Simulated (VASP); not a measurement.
Set up this calculation in VASP 6.6.1, as the native input.

```
Task                   : single point
Functional             : PBE
Potentials or basis    : VASP PAW PBE potentials, release 64 (Ni)
Cutoff                 : 520 eV
k mesh                 : 15 × 15 × 15
Occupations            : methfessel-paxton, width 0.03 eV
Spin                   : no spin polarisation
Dipole correction      : no
Further INCAR settings : ALGO = Normal; EDIFF = 1e-06; NBANDS = 11
```

The structure of Ni lies in POSCAR:

```
Ni
1.0
    0.0000000000      1.7572466680      1.7572466680
    1.7572466680      0.0000000000      1.7572466680
    1.7572466680      1.7572466680      0.0000000000
Ni
1
Direct
    0.0000000000      0.0000000000      0.0000000000
```

One way to write it, as run:

INCAR

```
SYSTEM = Ni
ALGO = Normal
EDIFF = 1E-6
ENCUT = 520
GGA = PE
ISIF = 2
ISMEAR = 1
LASPH = .TRUE.
LCHARG = .FALSE.
LREAL = .FALSE.
LWAVE = .FALSE.
NBANDS = 11
NELM = 60
PREC = Accurate
SIGMA = 0.03
```

KPOINTS

```
k-points
0
G
  15 15 15
  0 0 0
```

Potentials or basis: VASP PAW PBE potentials, release 64 (Ni).

The run is started by

```console
$ cat potpaw_PBE.64/Ni/POTCAR > POTCAR
$ mpirun -np 1 vasp_std > vasp.out
```

It gave:

| Property | Result |
| --- | --- |
| Pressure | -0.8 GPa |
| Band gap on the k mesh | zero (band 5 reaches 9.37 eV, above the bottom of band 6 at 8.43 eV) |

Caveat: the run has no spin polarisation.

Wall time 31 s on 1 thread of AMD EPYC 7R13, with other jobs on the host, peak memory 0.1 GiB.
